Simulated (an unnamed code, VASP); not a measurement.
**Two plane-wave programs on MnO**

The input INCAR:

```
SYSTEM = MnO
PREC = Accurate ; ENCUT = 520
EDIFF = 1E-6 ; ISMEAR = -1
SIGMA = 0.05 ; LREAL = .False.
LASPH = .True. ; NELM = 150
ALGO = Normal ; ISIF = 2
LWAVE = .False. ; LCHARG = .False.
ISPIN = 2 ; MAGMOM = 4 0
LORBIT = 11 ; LMAXMIX = 4
GGA = PE ; IVDW = 12
NBANDS = 20
```

KPOINTS

```
Automatic mesh
0
Gamma
  10 10 10
  0 0 0
```

POSCAR

```
MnO
1.0
    0.0000000000      2.1785090927      2.1785090927
    2.1785090927      0.0000000000      2.1785090927
    2.1785090927      2.1785090927      0.0000000000
Mn O
1 1
Direct
    0.0000000000      0.0000000000      0.0000000000
    0.5000000000      0.5000000000      0.5000000000
```

File input.yaml:

```yaml
crystal:
  lattice:
    - [0.0, 2.1785090927, 2.1785090927]
    - [2.1785090927, 0.0, 2.1785090927]
    - [2.1785090927, 2.1785090927, 0.0]
  atoms:
    - { symbol: Mn, position: [0.0, 0.0, 0.0], spin: 4.0 }
    - { symbol: O, position: [0.5, 0.5, 0.5] }
hamiltonian:
  xc: pbe
  pseudopotentials: { kind: paw }
  dispersion: d3bj
magnetization:
  spin_polarized: true
kpoints:
  mp_grid: { grid: [10, 10, 10] }
scf:
  occupations: { method: fermi_dirac, width: 0.05 }
output:
  forces: true
  stress: true
  eigenvalues: true
```

Alike in both runs: task single point; functional PBE; dispersion D3(BJ); k mesh 10 × 10 × 10; occupations fermi-dirac, width 0.05 eV; collinear spin.

|  | VASP | unnamed code |
| --- | --- | --- |
| version | VASP 6.6.1 | unnamed code |
| potentials or method | VASP PAW PBE potentials, release 64 (Mn_pv, O) | unnamed-code PAW |
| plane-wave cutoff (eV) | 520 | 420 |
| valence electrons in the cell | 19 | 21 |

The unnamed code gave:

| Item | Value |
| --- | --- |
| gap on the k mesh at the Fermi level (eV) | none |
| pressure (GPa) | 3.4 |
| net moment per atom (μB) | 2.29 |
| size of the moment on the site where the two differ most (μB) | 3.88 |

What did VASP give for the same quantities?

gap on the k mesh at the Fermi level (eV): none; pressure (GPa): 3.8; net moment per atom (μB): 2.29; size of the moment on the site where the two differ most (μB): 4.18.

Site moments also hang on the region over which each program counts them. A gap of «none» marks a metal or a gap that the smearing closes. VASP's potentials hold 19 valence electrons a cell and the unnamed code's 21, so a difference there can come from the potentials and not from the codes.

Run times:

- unnamed code: 1.7 s of wall time on 2 threads of an AMD EPYC 7B13 (Zen 3), started by `dft run input.yaml --threads 2 --pin off --max-ram 5120MiB --backend cpu --events-out ev --progress --plain --runs-dir out`.

Each time is that of a single run on a shared host, so it is rough. A run may also have computed things that aren't shown. The unnamed code was a development build. These times show the scale of the cost.
